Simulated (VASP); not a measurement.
# GaAs (Imm2) in VASP: a series of runs

GaAs is run at these levels: PBEsol; tasks: single point.

All numbers are computed with VASP 6.6.1; they aren't measurements. Logs are shortened: lines on timing, memory, paths and dates and some standing lists are left out, and cuts for length are marked.

### Step 1. The cell of the first run

It takes space group Imm2 (No. 44, orthorhombic). The conventional cell has a = 3.962 Å, b = 4.025 Å, c = 5.602 Å, α = 90.00°, β = 90.00°, γ = 90.00°. Ga (site symmetry mm2) has 4 As at 2.43 to 2.44 Å within 3.2 Å. As (site symmetry mm2) has 4 Ga at 2.43 to 2.44 Å within 3.2 Å.

### Step 2. Single point, PBEsol

Input file INCAR:

```
  PREC = Accurate
  ENCUT = 500
  EDIFF = 1E-6
  ISMEAR = 0
  SIGMA = 0.01
  LREAL = False
  LASPH = True
  NELM = 120
  ALGO = Normal
  ISIF = 2
  LWAVE = False
  LCHARG = False
  GGA = PS
  NBANDS = 16
  GGA_COMPAT = False
```

Input file KPOINTS:

```
Automatic mesh
0
Gamma
  4 4 4
```

Input file POSCAR:

```
GaAs
1.0
    0.0223272610      2.8235503875      2.8012231264
    2.8235503875      0.0223272610      2.8012231264
    2.8458776485      2.8458776485      0.0000000000
Ga As
1 1
Direct
    0.0011708937      0.0011708937     -0.0011708937
    0.2488291063      0.2488291063      0.2511708937
```

Potentials or basis: VASP PAW PBE potentials, release 64 (Ga_d, As).

Command:

```console
cat potpaw_PBE.64/Ga_d/POTCAR potpaw_PBE.64/As/POTCAR > POTCAR
mpirun -np 1 vasp_std > vasp.out
```

OUTCAR:

```text
PREC = Accurate
   ENCUT = 500
   EDIFF = 1E-6
   ISMEAR = 0
   LREAL = False
   LASPH = True
   NELM = 120
   ISIF = 2
   GGA = PS

 ion  position               nearest neighbor table
   1  0.001  0.001  0.999-   2 2.43   2 2.43   2 2.44   2 2.44
   2  0.249  0.249  0.251-   1 2.43   1 2.43   1 2.44   1 2.44

  LATTYP: Found a body centered orthorhombic cell.
 ALAT       =     3.9615277367
 B/A-ratio  =     1.0159410800
 C/A-ratio  =     1.4142135623

  Lattice vectors:

 A1 = (   2.8235503875,   0.0223272610,  -2.8012231264)
 A2 = (  -2.8235503875,  -0.0223272610,  -2.8012231264)
 A3 = (   0.0223272610,   2.8235503875,   2.8012231264)

Analysis of symmetry for initial positions (statically):
=====================================================================
 Subroutine PRICEL returns:
 Original cell was already a primitive cell.

 Routine SETGRP: Setting up the symmetry group for a
 body centered orthorhombic supercell.

 Subroutine GETGRP returns: Found  4 space group operations
 (whereof  4 operations were pure point group operations)
 out of a pool of  8 trial point group operations.

The static configuration has the point symmetry C_2v.

Analysis of symmetry for dynamics (positions and initial velocities):
=====================================================================
 Subroutine PRICEL returns:
 Original cell was already a primitive cell.

 Routine SETGRP: Setting up the symmetry group for a
 body centered orthorhombic supercell.

 Subroutine GETGRP returns: Found  4 space group operations
 (whereof  4 operations were pure point group operations)
 out of a pool of  8 trial point group operations.

The dynamic configuration has the point symmetry C_2v.

 Subroutine INISYM returns: Found  4 space group operations
 (whereof  4 operations are pure point group operations),
 and found     1 'primitive' translations

----------------------------------------------------------------------------------------

                                     Primitive cell

  volume of cell :      44.6624

  direct lattice vectors                    reciprocal lattice vectors
     0.022327261  2.823550388  2.801223126    -0.178493457  0.178493457  0.178493457
     2.823550388  0.022327261  2.801223126     0.178493457 -0.178493457  0.178493457
     2.845877649  2.845877649  0.000000000     0.175692725  0.175692725 -0.178493457

  length of vectors
     3.977409496  3.977409496  4.024678767     0.309159737  0.309159737  0.305934277

  position of ions in fractional coordinates (direct lattice)
     0.001170894  0.001170894  0.998829106
     0.248829106  0.248829106  0.251170894

  ion indices of the primitive-cell ions
   primitive index   ion index
                 1           1
                 2           2

----------------------------------------------------------------------------------------

 KPOINTS: Automatic mesh

Automatic generation of k-mesh.
 Grid dimensions read from file:
 generate k-points for:    4    4    4

 Generating k-lattice:

  Cartesian coordinates                     Fractional coordinates (reciprocal lattice)
    -0.044623364  0.044623364  0.044623364     0.250000000  0.000000000  0.000000000
     0.044623364 -0.044623364  0.044623364     0.000000000  0.250000000  0.000000000
     0.043923181  0.043923181 -0.044623364     0.000000000  0.000000000  0.250000000

  Length of vectors
     0.077289934  0.077289934  0.076483569

  Shift w.r.t. Gamma in fractional coordinates (k-lattice)
     0.000000000  0.000000000  0.000000000

 Subroutine IBZKPT returns following result:
 ===========================================

 Found     18 irreducible k-points:

 Following reciprocal coordinates:
            Coordinates               Weight
  0.000000  0.000000  0.000000      1.000000
  0.250000  0.000000  0.000000      4.000000
  0.500000  0.000000  0.000000      2.000000
  0.250000  0.250000  0.000000      2.000000
  0.500000  0.250000  0.000000      4.000000
 -0.250000  0.250000  0.000000      2.000000
[... 10 lines left out ...]
  0.250000  0.250000  0.500000      2.000000
 -0.250000  0.250000  0.500000      2.000000
   k-points           NKPTS =     18   k-points in BZ     NKDIM =     18   number of bands    NBANDS=     16
   number of dos      NEDOS =    301   number of ions     NIONS =      2
   total plane-waves  NPLWV =  27000
   dimension x,y,z NGX =    30 NGY =   30 NGZ =   30
   dimension x,y,z NGXF=    60 NGYF=   60 NGZF=   60
   ions per type =               1   1
   NGX,Y,Z   is equivalent  to a cutoff of  12.54, 12.54, 12.39 a.u.
   NGXF,Y,Z  is equivalent  to a cutoff of  25.08, 25.08, 24.78 a.u.
 SYSTEM =  unknown system
   PREC   = accura    normal or accurate (medium, high low for compatibility)
   ISTART =      0    job   : 0-new  1-cont  2-samecut
   ICHARG =      2    charge: 1-file 2-atom 10-const
   ISPIN  =      1    spin polarized calculation?
   LNONCOLLINEAR =      F non collinear calculations
   LSORBIT =      F    spin-orbit coupling
   LASPH  =      T    aspherical Exc in radial PAW
   ENCUT  =  500.0 eV  36.75 Ry    6.06 a.u.   7.25  7.25  7.34*2*pi/ulx,y,z
   NELM   =    120;   NELMIN=  2; NELMDL= -5     # of ELM steps
   EDIFF  = 0.1E-05   stopping-criterion for ELM
   LREAL  =      F    real-space projection
   EDIFFG = 0.1E-04   stopping-criterion for IOM
   NSW    =      0    number of steps for IOM
   IBRION =     -1    ionic relax: 0-MD 1-quasi-New 2-CG
   NFREE  =      0    steps in history (QN), initial steepest desc. (CG)
   ISIF   =      2    stress and relaxation
   ISYM   =      2    0-nonsym 1-usesym 2-fastsym
   POTIM  = 0.5000    time-step for ionic-motion
   TEBEG  =    0.0;   TEEND  =   0.0 temperature during run
   PSTRESS=    0.0 pullay stress
   NELECT =      18.0000    total number of electrons
   NUPDOWN=      -1.0000    fix difference up-down
   EMIN   =  10.00;   EMAX   =-10.00  energy-range for DOS
   EFERMI =   0.00;   METHOD = LEGACY
   ISMEAR =     0;   SIGMA  =   0.01  broadening in eV -4-tet -1-fermi 0-gaus
   EFERMI_NEDOS =   21; number of points for ismear=-14 and -15
   IALGO  =     38    algorithm
   IMIX   =      4    mixing-type and parameters
     AMIX     =   0.40;   BMIX     =  1.00
     AMIX_MAG =   1.60;   BMIX_MAG =  1.00
  volume/ion in A,a.u.               =      22.33       150.70
  Fermi-wavevector in a.u.,A,eV,Ry     =   1.209257  2.285164 19.895819  1.462301
  Thomas-Fermi vector in A             =   2.344840
   LORBIT       =      0    0 simple, 1 ext, 2 COOP (PROOUT), +10 PAW based schemes
   GGA     = PS    functional components
   LHFCALC =     F    Hartree Fock is set to
   AEXX    =    0.0000 exact exchange contribution
   IVDW    =     0    specifies the selected vdW correction
   LEPSILON=     F    determine dielectric tensor
   LRPA    =     F    only Hartree local field effects (RPA)
 non-spin polarized calculation
 Gauss-broadening in eV      SIGMA  =   0.01
  energy-cutoff  :      500.00
  volume of cell :       44.66
 maximum number of plane-waves:      1151
 NGX is ok and might be reduce to    30
   NGX = 15   NGY = 15   NGZ = 15

 number of electron      18.0000002 magnetization

 Free energy of the ion-electron system (eV)
  ---------------------------------------------------
  ext. energy  EPLUGINS =         0.00000000
  ---------------------------------------------------
  free energy    TOTEN  =        -8.89986065 eV

  energy without entropy =       -8.89986065  energy(sigma->0) =       -8.89986065

 E-fermi :   4.1308     XC(G=0):  -9.8013

 val. band max:        4.0152818592   @ k =   0.0000   0.0000   0.0000
 cond. band min:       4.4875903067   @ k =   0.0000   0.0000   0.0000
 fundamental gap:      0.4723084476
 Fermi energy:         4.1307788759

 k-point     1 :       0.0000    0.0000    0.0000
  band No.  band energies     occupation
      1     -10.8904      2.00000
      2     -10.8900      2.00000
      3     -10.8882      2.00000
      4     -10.8089      2.00000
      5     -10.8076      2.00000
      6      -8.8753      2.00000
[... 8 lines left out ...]
     15      13.9972      0.00000
     16      14.1476      0.00000

 k-point     2 :       0.2500    0.0000    0.0000
  band No.  band energies     occupation
      1     -10.9357      2.00000
      2     -10.8783      2.00000
      3     -10.8770      2.00000
      4     -10.8083      2.00000
      5     -10.8073      2.00000
      6      -8.1552      2.00000
[... 8 lines left out ...]
     15      12.8112      0.00000
     16      12.9865      0.00000

 k-point     3 :       0.5000    0.0000    0.0000
  band No.  band energies     occupation
      1     -10.9746      2.00000
      2     -10.8698      2.00000
      3     -10.8688      2.00000
      4     -10.8039      2.00000
      5     -10.8035      2.00000
      6      -7.0226      2.00000
[... 8 lines left out ...]
     15      15.7586      0.00000
     16      15.9253      0.00000

 k-point     4 :       0.2500    0.2500    0.0000
  band No.  band energies     occupation
      1     -10.9550      2.00000
      2     -10.8654      2.00000
      3     -10.8646      2.00000
      4     -10.8217      2.00000
      5     -10.8007      2.00000
      6      -7.9168      2.00000
[... 8 lines left out ...]
     15      15.0201      0.00000
     16      15.3207      0.00000
[... 210 lines left out ...]
 k-point    16 :       0.5000    0.0000    0.5000
  band No.  band energies     occupation
      1     -11.0045      2.00000
      2     -10.8384      2.00000
      3     -10.8379      2.00000
      4     -10.8347      2.00000
      5     -10.7952      2.00000
      6      -6.2974      2.00000
[... 8 lines left out ...]
     15      17.0669      0.00000
     16      17.3433      0.00000

 k-point    17 :       0.2500    0.2500    0.5000
  band No.  band energies     occupation
      1     -10.9669      2.00000
      2     -10.8647      2.00000
      3     -10.8642      2.00000
      4     -10.8100      2.00000
      5     -10.8086      2.00000
      6      -7.2230      2.00000
[... 8 lines left out ...]
     15      13.9752      0.00000
     16      16.5197      0.00000

 k-point    18 :      -0.2500    0.2500    0.5000
  band No.  band energies     occupation
      1     -10.9911      2.00000
      2     -10.8572      2.00000
      3     -10.8434      2.00000
      4     -10.8186      2.00000
      5     -10.8049      2.00000
      6      -6.2320      2.00000
[... 8 lines left out ...]
     15      16.0523      0.00000
     16      17.2049      0.00000

------------------------ aborting loop because EDIFF is reached ----------------------------------------

  FORCE on cell =-STRESS in cart. coord.  units (eV):
  Direction    XX          YY          ZZ          XY          YZ          ZX
  --------------------------------------------------------------------------------------
  -------------------------------------------------------------------------------------
  Total        0.3646871      0.3646871      0.4952963     -0.2324506      0.0000000      0.0000000
  in kB       13.0824584     13.0824584     17.7678159     -8.3387251      0.0000000      0.0000000
  external PRESSURE =      14.6442443 kB  Pullay stress =       0.0000000 kB

 VOLUME and BASIS-vectors are now :
 -----------------------------------------------------------------------------
  energy-cutoff  :      500.00
  volume of cell :       44.66
      direct lattice vectors                 reciprocal lattice vectors
     0.022327261  2.823550388  2.801223126    -0.178493457  0.178493457  0.178493457
     2.823550388  0.022327261  2.801223126     0.178493457 -0.178493457  0.178493457
     2.845877649  2.845877649  0.000000000     0.175692725  0.175692725 -0.178493457

 POSITION                                       TOTAL-FORCE (eV/Angst)
 -----------------------------------------------------------------------------------
      2.84588      2.84588      0.00656         0.000000      0.000000     -0.010226
      1.42294      1.42294      1.39405        -0.000000     -0.000000      0.010226
 -----------------------------------------------------------------------------------
    total drift:                               -0.000002     -0.000002     -0.000273

  FREE ENERGIE OF THE ION-ELECTRON SYSTEM (eV)
  ---------------------------------------------------
  free  energy   TOTEN  =        -8.8998606475 eV

  energy  without entropy=       -8.8998606475  energy(sigma->0) =       -8.89986065
```

Run time: 10 s. Hardware: 1 thread of AMD EPYC 7R13 (Zen 3), shared host; peak memory 0.14 GiB.

Results:

| Item | Value |
| --- | --- |
| Free energy | -8.8999 eV |
| Pressure | 1.5 GPa |
| Largest force | 0.010 eV/Å |
| Band gap on the k mesh | 0.47 eV |

Forces in eV/Å, atoms in the order of the input:
```
Ga   0.000  0.000 -0.010
As   0.000  0.000  0.010
```

Stress tensor (GPa, compression positive):
```
 1.31 -0.83  0.00
-0.83  1.31  0.00
 0.00  0.00  1.78
```

Levels at points of the mesh, in eV from the valence-band top:
```tsv
k point	band 6	band 7	band 8	band 9	band 10	band 11	band 12	band 13
(0.00, 0.00, 0.00)	-12.89	-0.13	-0.02	0.00	0.47	3.53	3.60	3.70
(0.50, 0.00, 0.00)	-11.04	-6.80	-1.32	-1.21	0.80	4.42	4.52	7.47
(0.50, 0.50, 0.00)	-10.28	-6.95	-2.93	-2.74	1.15	1.50	10.11	10.19
(0.00, 0.00, 0.50)	-11.10	-6.84	-1.19	-1.18	0.96	4.54	4.55	7.56
(0.50, 0.00, 0.50)	-10.31	-7.00	-2.79	-2.78	1.26	1.51	10.08	10.16
```

Caveat: the k points lie up to 0.49 Å⁻¹ apart; semilocal functionals underestimate gaps, and a narrow one can read as zero; the PAW data sets were made with another functional, which shifts forces and pressure a little. A k mesh can miss the band edges.

(Part 1 of 2 ends here.)
